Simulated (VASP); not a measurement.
# NiO2 (P-3m1) in VASP: a series of runs, part 2 of 2

VASP 6.6.1. The steps go on from the part before.

**3. Single point, LDA**

This run uses another cell than the first one, of the same volume but with other edges.

The input, INCAR:

```
PREC = Accurate
ENCUT = 600
EDIFF = 1E-6
ISMEAR = 0
SIGMA = 0.05
LREAL = F
LASPH = T
NELM = 120
ALGO = Normal
ISIF = 2
LWAVE = F
LCHARG = T
GGA = CA
LELF = T
LVHAR = T
NBANDS = 22
GGA_COMPAT = F
```

The input, KPOINTS:

```
Automatic mesh
0
Gamma
  12 12 6
```

The input, POSCAR:

```
NiO2
1.0
    2.8940625823      0.0000000000      0.0000000000
   -1.4470312911      2.5063317164      0.0000000000
    0.0000000000      0.0000000000      3.8331858902
Ni O
1 2
Direct
    0.0000000000      0.0000000000      0.5000000000
    0.6666666667      0.3333333333      0.7067356968
    0.3333333333      0.6666666667      0.2932643032
```

Potentials or basis: VASP PAW LDA potentials, release 64 (Ni_sv_GW, O).

The run is started by

```bash
cat potpaw_LDA.64/Ni_sv_GW/POTCAR potpaw_LDA.64/O/POTCAR > POTCAR
mpirun -np 1 vasp_std > vasp.out
```

OUTCAR:

```text
PREC = Accurate
   ENCUT = 600
   EDIFF = 1E-6
   ISMEAR = 0
   LREAL = F
   LASPH = T
   NELM = 120
   ISIF = 2
   GGA = CA

 ion  position               nearest neighbor table
   1  0.000  0.000  0.500-   2 1.85   3 1.85   3 1.85   2 1.85   2 1.85   3 1.85
   2  0.667  0.333  0.707-   1 1.85   1 1.85   1 1.85
   3  0.333  0.667  0.293-   1 1.85   1 1.85   1 1.85

  LATTYP: Found a hexagonal cell.
 ALAT       =     2.8940625823
 C/A-ratio  =     1.3245000000

  Lattice vectors:

 A1 = (   2.8940625823,   0.0000000000,   0.0000000000)
 A2 = (  -1.4470312911,   2.5063317164,   0.0000000000)
 A3 = (   0.0000000000,   0.0000000000,   3.8331858902)

Analysis of symmetry for initial positions (statically):
=====================================================================
 Subroutine PRICEL returns:
 Original cell was already a primitive cell.

 Routine SETGRP: Setting up the symmetry group for a
 hexagonal supercell.

 Subroutine GETGRP returns: Found 12 space group operations
 (whereof 12 operations were pure point group operations)
 out of a pool of 24 trial point group operations.

The static configuration has the point symmetry D_3d.

Analysis of symmetry for dynamics (positions and initial velocities):
=====================================================================
 Subroutine PRICEL returns:
 Original cell was already a primitive cell.

 Routine SETGRP: Setting up the symmetry group for a
 hexagonal supercell.

 Subroutine GETGRP returns: Found 12 space group operations
 (whereof 12 operations were pure point group operations)
 out of a pool of 24 trial point group operations.

The dynamic configuration has the point symmetry D_3d.

[... 112 lines left out ...]
   NUPDOWN=      -1.0000    fix difference up-down
   EMIN   =  10.00;   EMAX   =-10.00  energy-range for DOS
   EFERMI =   0.00;   METHOD = LEGACY
   ISMEAR =     0;   SIGMA  =   0.05  broadening in eV -4-tet -1-fermi 0-gaus
   EFERMI_NEDOS =   21; number of points for ismear=-14 and -15
   IALGO  =     38    algorithm
   IMIX   =      4    mixing-type and parameters
     AMIX     =   0.40;   BMIX     =  1.00
     AMIX_MAG =   1.60;   BMIX_MAG =  1.00
  volume/ion in A,a.u.               =       9.27        62.54
  Fermi-wavevector in a.u.,A,eV,Ry     =   1.679113  3.173063 38.360522  2.819419
  Thomas-Fermi vector in A             =   2.763082
   LORBIT       =      0    0 simple, 1 ext, 2 COOP (PROOUT), +10 PAW based schemes
   GGA     = CA    functional components
   LHFCALC =     F    Hartree Fock is set to
   AEXX    =    0.0000 exact exchange contribution
   IVDW    =     0    specifies the selected vdW correction
   LEPSILON=     F    determine dielectric tensor
   LRPA    =     F    only Hartree local field effects (RPA)
 non-spin polarized calculation
 Gauss-broadening in eV      SIGMA  =   0.05
  energy-cutoff  :      600.00
  volume of cell :       27.80
 maximum number of plane-waves:       945
   NGX = 11   NGY = 11   NGZ = 15

 number of electron      30.0000000 magnetization

 Free energy of the ion-electron system (eV)
  ---------------------------------------------------
  ext. energy  EPLUGINS =         0.00000000
  ---------------------------------------------------
  free energy    TOTEN  =       -20.85811351 eV

  energy without entropy =      -20.85811351  energy(sigma->0) =      -20.85811351

 E-fermi :   3.8360     XC(G=0): -12.5214

 val. band max:        3.6293280163   @ k =   0.0833  -0.0000   0.5000
 cond. band min:       4.0442586466   @ k =   0.3333  -0.0000   0.3333
 fundamental gap:      0.4149306303
 Fermi energy:         3.8359729523

 k-point     1 :       0.0000    0.0000    0.0000
  band No.  band energies     occupation
      1     -99.7842      2.00000
      2     -60.9503      2.00000
      3     -60.9503      2.00000
      4     -60.3468      2.00000
      5     -16.7252      2.00000
      6     -12.9126      2.00000
[... 589 lines left out ...]
     21      21.3544      0.00000
     22      22.5070      0.00000

 [... further k-points ...]

------------------------ aborting loop because EDIFF is reached ----------------------------------------

  FORCE on cell =-STRESS in cart. coord.  units (eV):
  Direction    XX          YY          ZZ          XY          YZ          ZX
  --------------------------------------------------------------------------------------
  -------------------------------------------------------------------------------------
  Total       -1.5910220     -1.5910220      1.7654197     -0.0000000     -0.0000000     -0.0000000
  in kB      -91.6812279    -91.6812279    101.7307409     -0.0000000     -0.0000000     -0.0000000
  external PRESSURE =     -27.2105716 kB  Pullay stress =       0.0000000 kB

 VOLUME and BASIS-vectors are now :
 -----------------------------------------------------------------------------
  energy-cutoff  :      600.00
  volume of cell :       27.80
      direct lattice vectors                 reciprocal lattice vectors
     2.894062582  0.000000000  0.000000000     0.345535030  0.199494742  0.000000000
    -1.447031291  2.506331716  0.000000000     0.000000000  0.398989485  0.000000000
     0.000000000  0.000000000  3.833185890     0.000000000  0.000000000  0.260879600

 POSITION                                       TOTAL-FORCE (eV/Angst)
 -----------------------------------------------------------------------------------
      0.00000      0.00000      1.91659        -0.000000      0.000000      0.000000
      1.44703      0.83544      2.70905         0.000000     -0.000000      1.245122
     -0.00000      1.67089      1.12414        -0.000000      0.000000     -1.245122
 -----------------------------------------------------------------------------------
    total drift:                                0.000000      0.000000      0.000000

  FREE ENERGIE OF THE ION-ELECTRON SYSTEM (eV)
  ---------------------------------------------------
  free  energy   TOTEN  =       -20.8581135118 eV

  energy  without entropy=      -20.8581135118  energy(sigma->0) =      -20.85811351
```

OSZICAR:

```text
N       E                     dE             d eps       ncg     rms          rms(c)
DAV:   1     0.289912875782E+03    0.28991E+03   -0.20775E+04  7378   0.464E+03
DAV:   2    -0.184266161428E+02   -0.30834E+03   -0.29247E+03  7100   0.104E+03
DAV:   3    -0.350687668354E+02   -0.16642E+02   -0.16522E+02  7006   0.254E+02
DAV:   4    -0.354034250481E+02   -0.33466E+00   -0.33440E+00  6132   0.226E+01
DAV:   5    -0.354156959270E+02   -0.12271E-01   -0.12268E-01  5812   0.371E+00    0.300E+01
DAV:   6    -0.440098167093E+02   -0.85941E+01   -0.28321E+02  6502   0.772E+02    0.382E+01
DAV:   7    -0.209029032198E+02    0.23107E+02   -0.70252E+01  6766   0.672E+02    0.542E+00
DAV:   8    -0.208938091989E+02    0.90940E-02   -0.32383E+00  7034   0.340E+01    0.256E+00
DAV:   9    -0.208623906575E+02    0.31419E-01   -0.61264E-02  6922   0.768E+00    0.102E+00
DAV:  10    -0.208593713604E+02    0.30193E-02   -0.35213E-02  7666   0.992E+00    0.353E-01
DAV:  11    -0.208589422225E+02    0.42914E-03   -0.18456E-02  7176   0.868E+00    0.295E-01
DAV:  12    -0.208582197418E+02    0.72248E-03   -0.65784E-03  6692   0.532E+00    0.102E-01
DAV:  13    -0.208581258248E+02    0.93917E-04   -0.85477E-04  7150   0.177E+00    0.332E-02
DAV:  14    -0.208581140672E+02    0.11758E-04   -0.48190E-05  6300   0.350E-01    0.669E-03
DAV:  15    -0.208581135118E+02    0.55536E-06   -0.36347E-06  3586   0.104E-01
   1 F= -.20858114E+02 E0= -.20858114E+02  d E =-.134180E-10
```

stdout:

```text
POSCAR found type information on POSCAR NiO
 POSCAR found :  2 types and       3 ions
 scaLAPACK will be used
 LDA part: xc-table for (Slater(with rela. corr.)+CA(PZ))
 , standard interpolation
 POSCAR, INCAR and KPOINTS ok, starting setup
 FFT: planning ... GRIDC
 FFT: planning ... GRID_SOFT
 FFT: planning ... GRID
 WAVECAR not read
 entering main loop
```

Run time: 60 s. Hardware: 1 thread of AMD EPYC 7R13 (Zen 3), shared host; peak memory 0.18 GiB.

Results:

```yaml
Free_energy: -20.8581 eV
Pressure: -2.7 GPa
Largest_force: 1.245 eV/Å
Band_gap_on_the_k_mesh: 0.41 eV (least direct gap 0.80 eV)
```

Forces on the atoms (eV/Å):
```
Ni   0.000  0.000  0.000
O    0.000  0.000  1.245
O    0.000  0.000 -1.245
```

Caveat: the stress differs along the axes, from -9 to 10 GPa; the run has no spin polarisation; forces of over 1 eV/Å act on the atoms, so gaps and moduli don't describe the material at rest. A k mesh can miss the band edges.

**4. Single point, LDA**

This run uses another cell than the first one, of the same volume but with other edges.

The input, INCAR:

```
PREC = Accurate
ENCUT = 700
EDIFF = 1E-6
ISMEAR = 0
SIGMA = 0.05
LREAL = False
LASPH = True
NELM = 120
ALGO = Normal
ISIF = 2
LWAVE = False
LCHARG = True
LELF = True
LVHAR = True
NBANDS = 22
GGA_COMPAT = False
```

The input, KPOINTS:

```
regular mesh
0
Gamma
  12 12 6
```

The input, POSCAR:

```
NiO2
1.0
    2.8038519370      0.0000000000      0.0000000000
   -1.4019259685      2.4282070059      0.0000000000
    0.0000000000      0.0000000000      4.0838103463
Ni O
1 2
Direct
    0.0000000000      0.0000000000      0.5000000000
    0.6666666667      0.3333333333      0.7067356968
    0.3333333333      0.6666666667      0.2932643032
```

Potentials or basis: VASP PAW LDA potentials, release 64 (Ni_sv_GW, O).

The run is started by

```bash
cat potpaw_LDA.64/Ni_sv_GW/POTCAR potpaw_LDA.64/O/POTCAR > POTCAR
mpirun -np 1 vasp_std > vasp.out
```

OUTCAR:

```text
PREC = Accurate
   ENCUT = 700
   EDIFF = 1E-6
   ISMEAR = 0
   LREAL = False
   LASPH = True
   NELM = 120
   ISIF = 2

 ion  position               nearest neighbor table
   1  0.000  0.000  0.500-   2 1.83   3 1.83   2 1.83   3 1.83   2 1.83   3 1.83
   2  0.667  0.333  0.707-   1 1.83   1 1.83   1 1.83
   3  0.333  0.667  0.293-   1 1.83   1 1.83   1 1.83

  LATTYP: Found a hexagonal cell.
 ALAT       =     2.8038519370
 C/A-ratio  =     1.4565000000

  Lattice vectors:

 A1 = (   2.8038519370,   0.0000000000,   0.0000000000)
 A2 = (  -1.4019259685,   2.4282070059,   0.0000000000)
 A3 = (   0.0000000000,   0.0000000000,   4.0838103463)

Analysis of symmetry for initial positions (statically):
=====================================================================
 Subroutine PRICEL returns:
 Original cell was already a primitive cell.

 Routine SETGRP: Setting up the symmetry group for a
 hexagonal supercell.

 Subroutine GETGRP returns: Found 12 space group operations
 (whereof 12 operations were pure point group operations)
 out of a pool of 24 trial point group operations.

The static configuration has the point symmetry D_3d.

[... 160 lines left out ...]
  energy without entropy =      -21.01434995  energy(sigma->0) =      -21.01434995

 E-fermi :   3.8572     XC(G=0): -12.4398

 val. band max:        3.5523922015   @ k =   0.0833   0.0000   0.5000
 cond. band min:       4.1871971411   @ k =   0.3333   0.0000   0.3333
 fundamental gap:      0.6348049396
 Fermi energy:         3.8571877590

 k-point     1 :       0.0000    0.0000    0.0000
  band No.  band energies     occupation
      1     -99.9919      2.00000
      2     -61.1045      2.00000
      3     -61.1045      2.00000
      4     -60.6405      2.00000
      5     -16.9472      2.00000
      6     -13.4116      2.00000
[... 589 lines left out ...]
     21      20.7147      0.00000
     22      23.4853      0.00000

 [... further k-points ...]

------------------------ aborting loop because EDIFF is reached ----------------------------------------

  FORCE on cell =-STRESS in cart. coord.  units (eV):
  Direction    XX          YY          ZZ          XY          YZ          ZX
  --------------------------------------------------------------------------------------
  -------------------------------------------------------------------------------------
  Total        0.7219203      0.7219203      1.9050391     -0.0000000      0.0000000      0.0000000
  in kB       41.6000154     41.6000154    109.7761841     -0.0000000      0.0000000      0.0000000
  external PRESSURE =      64.3254050 kB  Pullay stress =       0.0000000 kB

 VOLUME and BASIS-vectors are now :
 -----------------------------------------------------------------------------
  energy-cutoff  :      700.00
  volume of cell :       27.80
      direct lattice vectors                 reciprocal lattice vectors
     2.803851937  0.000000000  0.000000000     0.356652214  0.205913252  0.000000000
    -1.401925969  2.428207006  0.000000000     0.000000000  0.411826503  0.000000000
     0.000000000  0.000000000  4.083810346     0.000000000  0.000000000  0.244869354

 POSITION                                       TOTAL-FORCE (eV/Angst)
 -----------------------------------------------------------------------------------
      0.00000      0.00000      2.04191        -0.000000      0.000000      0.000000
      1.40193      0.80940      2.88617         0.000000      0.000000      1.233834
     -0.00000      1.61880      1.19764        -0.000000     -0.000000     -1.233834
 -----------------------------------------------------------------------------------
    total drift:                                0.000000      0.000000      0.000000

  FREE ENERGIE OF THE ION-ELECTRON SYSTEM (eV)
  ---------------------------------------------------
  free  energy   TOTEN  =       -21.0143499547 eV

  energy  without entropy=      -21.0143499547  energy(sigma->0) =      -21.01434995
```

stdout:

```text
POSCAR found type information on POSCAR NiO
 POSCAR found :  2 types and       3 ions
 scaLAPACK will be used
 LDA part: xc-table for (Slater(with rela. corr.)+CA(PZ))
 , standard interpolation
 POSCAR, INCAR and KPOINTS ok, starting setup
 FFT: planning ... GRIDC
 FFT: planning ... GRID_SOFT
 FFT: planning ... GRID
 WAVECAR not read
 entering main loop
```

Wall time 35 s (1 thread of Intel Xeon 6975P-C (Granite Rapids), shared host); peak memory 0.22 GiB.

What came out:

```
Free energy            : -21.0143 eV
Pressure               : 6.4 GPa
Largest force          : 1.234 eV/Å
Band gap on the k mesh : 0.63 eV (least direct gap 1.11 eV)
```

Forces in eV/Å, atoms in the order of the input:
```
Ni   0.000  0.000  0.000
O    0.000  0.000  1.234
O    0.000  0.000 -1.234
```

Caveat: the stress differs along the axes, from 4 to 11 GPa; the run has no spin polarisation; forces of over 1 eV/Å act on the atoms, so gaps and moduli don't describe the material at rest.

**5. Overview**

```csv
cell,cutoff (eV),gap on the mesh (eV),pressure (GPa),largest force (eV/Å)
"a = 2.763, b = 2.763, c = 4.206 Å, angles 90.0, 90.0, 120.0°, 3 atoms, atomic positions A",700,0.67,-6.7,0.86
"a = 2.894, b = 2.894, c = 3.833 Å, angles 90.0, 90.0, 120.0°, 3 atoms, atomic positions B",600,0.41,-2.7,1.25
"a = 2.804, b = 2.804, c = 4.084 Å, angles 90.0, 90.0, 120.0°, 3 atoms, atomic positions B",700,0.63,6.4,1.23
```

Alike in all rows: task single point; level LDA; potentials or basis VASP PAW LDA potentials, release 64 (Ni_sv_GW, O); no spin polarisation; k mesh 12 × 12 × 6; smearing gaussian 0.05 eV.

Caveats: the run has no spin polarisation; forces of over 1 eV/Å act on the atoms, so gaps and moduli don't describe the material at rest (at least some runs); the cell stands under tension (at least some runs); the stress differs along the axes, from -9 to 10 GPa (at least some runs); the stress differs along the axes, from 4 to 11 GPa (at least some runs).

Absolute energies hang on the potentials; compare differences alone.
